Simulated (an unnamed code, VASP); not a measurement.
One calculation of SiC3, two programs

The input POSCAR:

```
SiC3
1.0
    2.7144661473      0.0000000000      0.0000000000
    0.0000000000      2.7144661473      0.0000000000
    0.0000000000      0.0000000000      3.9702053231
C Si
3 1
Direct
    0.5000000000      0.0000000000      0.7886958777
    0.5000000000      0.5000000000      0.0000000000
    0.0000000000      0.5000000000      0.2113041223
    0.0000000000      0.0000000000      0.5000000000
```

Contents of INCAR.step1:

```
  ALGO = Normal
  EDIFF = 1E-5
  ENCUT = 520
  GGA = PE
  ISIF = 2
  ISMEAR = 0
  LASPH = True
  LCHARG = False
  LREAL = False
  LWAVE = True
  NBANDS = 16
  NELM = 100
  PREC = Accurate
  SIGMA = 0.01
```

Contents of INCAR.step2:

```
  ALGO = Normal
  EDIFF = 1E-7
  ENCUT = 520
  GGA = PE
  HFSCREEN = 0.2079
  ISIF = 2
  ISMEAR = 0
  ISTART = 1
  LASPH = True
  LCHARG = False
  LHFCALC = True
  LREAL = False
  LWAVE = False
  NBANDS = 16
  NELM = 100
  PREC = Accurate
  PRECFOCK = Normal
  SIGMA = 0.01
```

Contents of KPOINTS:

```
k-points
0
Gamma
  6 6 4
```

Input for the unnamed code:

```yaml
crystal:
  lattice:
    - [2.7144661473, 0.0, 0.0]
    - [0.0, 2.7144661473, 0.0]
    - [0.0, 0.0, 3.9702053231]
  atoms:
    - { symbol: C, position: [0.5, 0.0, 0.7886958777] }
    - { symbol: C, position: [0.5, 0.5, 0.0] }
    - { symbol: C, position: [0.0, 0.5, 0.2113041223] }
    - { symbol: Si, position: [0.0, 0.0, 0.5] }
kpoints:
  mp_grid: { grid: [6, 6, 4] }
  band_path:
    path:
      - [0.0, 0.0, 0.0]
      - [0.0, 0.5, 0.0]
      - [0.5, 0.5, 0.0]
      - [0.0, 0.0, 0.5]
      - [0.0, 0.5, 0.5]
      - [0.5, 0.5, 0.5]
      - [0.4, 0.4, 0.0]
    npoints: 1
hamiltonian:
  xc: hse06
scf:
  occupations: { method: fixed }
  n_extra_bands: 5
output:
  forces: true
  stress: true
  eigenvalues: true
```

Change from the starting cell: strain -2.9%.

Alike in both runs: task single point; functional HSE06; k mesh 6 × 6 × 4; no spin polarisation.

```csv
,VASP,unnamed code
version,VASP 6.6.1,unnamed code
potentials or method,"VASP PAW PBE potentials, release 64 (C, Si)","plane waves, PAW"
plane-wave cutoff (eV),520,420
occupations,"gaussian, width 0.01 eV",fixed
valence electrons in the cell,16,16
```

|  | VASP | unnamed code | unnamed code less VASP |
| --- | --- | --- | --- |
| gap on the k mesh at the Fermi level (eV) | 2.51 | 2.51 | -0.001 |
| pressure (GPa) | 27.3 | 27.5 | +0.22 |
| traceless stress, the component that is largest in VASP (GPa) | 3.05 | 3.24 | +0.198 |
| rms of the force components (eV/Å) | 0.100 | 0.126 | +0.0256 |

Atom by atom the forces differ by 0.026 eV/Å (rms over components). The unnamed code's warnings: stress exchange threshold loose, stress scf threshold loose.
